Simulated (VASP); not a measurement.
Write the native input for VASP 6.6.1 that does the following.

* Task: single point
* Functional: PBE
* Potentials or basis: VASP PAW PBE potentials, release 64 (Ti_sv, Te)
* Cutoff: 500 eV
* k mesh: 8 × 8 × 8
* Occupations: fermi-dirac, width 0.05 eV
* Spin: no spin polarisation
* Dipole correction: no
* Further INCAR settings: ALGO = Normal; EDIFF = 1e-06; NBANDS = 16

The structure of TiTe lies in POSCAR:

```
TiTe
1.0
    0.0000000000      3.0088446377      3.0088446377
    3.0088446377      0.0000000000      3.0088446377
    3.0088446377      3.0088446377      0.0000000000
Ti Te
1 1
Direct
    0.5000000000      0.5000000000      0.5000000000
    0.0000000000      0.0000000000      0.0000000000
```

These files were run (other wordings do the same):

INCAR

```
SYSTEM = TiTe
  ALGO = Normal
  EDIFF = 1E-6
  ENCUT = 500
  GGA = PE
  GGA_COMPAT = .FALSE.
  ISIF = 2
  ISMEAR = -1
  LASPH = .TRUE.
  LCHARG = .FALSE.
  LREAL = .FALSE.
  LWAVE = .FALSE.
  NBANDS = 16
  NELM = 120
  PREC = Accurate
  SIGMA = 0.05
```

KPOINTS

```
k-points
0
G
  8 8 8
  0 0 0
```

Potentials or basis: VASP PAW PBE potentials, release 64 (Ti_sv, Te).

Command:

```console
$ cat potpaw_PBE.64/Ti_sv/POTCAR potpaw_PBE.64/Te/POTCAR > POTCAR
$ mpirun -np 1 vasp_std > vasp.out
```

Results of the run:

| Property | Result |
| --- | --- |
| Pressure | -9.6 GPa |
| Band gap on the k mesh | zero (band 9 reaches 7.41 eV, above the bottom of band 10 at 6.62 eV) |

Caveat: spin-orbit coupling is left out, which moves the levels of the heavy elements.

Wall time 26 s on 1 thread of Intel Xeon 6975P-C (shared host), peak memory 0.18 GiB.
